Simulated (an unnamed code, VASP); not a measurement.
## Ge2P: VASP beside the unnamed code

```xyz
6
Lattice="3.5161 0.0000 0.0000 -1.7581 3.0450 0.0000 0.0000 0.0000 11.9970" Properties=species:S:1:pos:R:3 pbc="T T T"
Ge    0.0000    0.0000    4.5555
Ge    0.0000    0.0000    1.4430
Ge    0.0000    0.0000   10.5540
Ge    0.0000    0.0000    7.4415
P     1.7581    1.0150    2.9992
P     0.0000    2.0300    8.9977
```

Change from the starting cell: species swapped into the TaS2 type (P6_3/mmc, No. 194).

Alike in both runs: functional PBE; k mesh 12 × 12 × 4; occupations gaussian, width 0.1 eV; no spin polarisation.

The unnamed code relaxed the structure, and its values are those at the end. VASP's run is a single point on that final structure, the one shown.

```csv
,VASP,unnamed code
version,VASP 6.6.1,unnamed code
potentials or method,"VASP PAW PBE potentials, release 64 (Ge_d, P)","scalar-relativistic, plane waves, PAW"
plane-wave cutoff (eV),520,420
valence electrons in the cell,66,66
```

|  | VASP | unnamed code | unnamed code less VASP |
| --- | --- | --- | --- |
| gap on the k mesh at the Fermi level (eV) | none | none | - |
| pressure (GPa) | 0.0 | 0.0 | +0.03 |

A gap of «none» marks a metal or a gap that the smearing closes. The functional is the same, so the differences come from potentials, cutoffs and numerics.

Time and hardware:

|  | VASP | unnamed code |
| --- | --- | --- |
| wall time | not given | 6.7 min |
| run on | 1 core | 1 thread |
| processor | Intel Xeon 8259CL | AMD EPYC (Zen 3) |
| launch command | `mpirun -np 1 vasp_std > vasp.out` | `dft run input.yaml --threads 1 --pin off --max-ram 2560MiB --backend cpu --events-out ev --progress --plain --runs-dir out` |

Each time is that of a single run on a shared host, so it is rough. The unnamed code's time covers its whole relaxation, of 10 steps. The unnamed code was a development build.
